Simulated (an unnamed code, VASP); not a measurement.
**CoSn3: VASP beside the unnamed code**

```
Sn Co
1.0
     4.64711    0.00000    0.00000
     0.00000    4.64711    0.00000
     0.00000    0.00000    4.64711
Sn Co
3 1
Direct
  0.00000 0.50000 0.50000
  0.50000 0.00000 0.50000
  0.50000 0.50000 0.00000
  0.00000 0.00000 0.00000
```

Alike in both runs: task single point; functional PBEsol; k mesh 10 × 10 × 10; occupations gaussian, width 0.1 eV; no spin polarisation.

```csv
,VASP,unnamed code
version,VASP 6.6.1,unnamed code
potentials or method,"VASP PAW PBE potentials, release 64 (Sn_d, Co)","scalar-relativistic, plane waves, PAW"
plane-wave cutoff (eV),520,420
valence electrons in the cell,51,59
```

|  | VASP | unnamed code | unnamed code less VASP |
| --- | --- | --- | --- |
| gap on the k mesh at the Fermi level (eV) | none | none | - |
| pressure (GPa) | -9.1 | -9.2 | -0.05 |

VASP's potentials were made for PBE, not for PBEsol. A gap of «none» marks a metal or a gap that the smearing closes. VASP's potentials hold 51 valence electrons a cell and the unnamed code's 59, so a difference there can come from the potentials and not from the codes.

Cost of the runs:

- unnamed code: 9.5 s of wall time on 1 thread of an Intel Xeon Platinum 8375C (Ice Lake), started by `dft run input.yaml --threads 1 --pin off --max-ram 2560MiB --backend cpu --events-out ev --progress --plain --runs-dir out`.

Each run was timed once on a shared host, so it is rough. A run may also have computed things that aren't shown. The unnamed code was a development build. These times show the scale of the cost.
